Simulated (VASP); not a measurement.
Crystal: K.

```xyz
1
Lattice="0.0000 3.3919 3.3919 3.3919 0.0000 3.3919 3.3919 3.3919 0.0000" Properties=species:S:1:pos:R:3 pbc="T T T"
K     0.0000    0.0000    0.0000
```

This isn't the form of K at room conditions, which is bcc.

Base run:

```yaml
Program: VASP 6.6.1
Functional: PBE
Potentials_or_basis: VASP PAW PBE potentials, release 64 (K_sv)
Cutoff: 500 eV
k_mesh: 10 × 10 × 10
Occupations: gaussian, width 0.05 eV
Spin: no spin polarisation
```

Its results: band gap on the k mesh zero (an odd number of electrons rules out a gap without spin polarisation); pressure -0.2 GPa.

Question: The run is repeated on the same cell with these changes: functional from PBE to LDA; potentials or basis from VASP PAW PBE potentials, release 64 (K_sv) to VASP PAW LDA potentials, release 64 (K_sv). What comes out?

Answer: Band gap on the k mesh zero (an odd number of electrons rules out a gap without spin polarisation); pressure -0.6 GPa.

Wall-clock times: LDA single point, 20 s; PBE single point, 21 s. They ran on one MPI rank of Intel Xeon Platinum 8259CL (Skylake/Cascade Lake). Launch command: `mpirun -np 1 vasp_std > vasp.out`. The times give a sense of scale, and aren't a controlled comparison. The hosts were shared, so the times are rough.
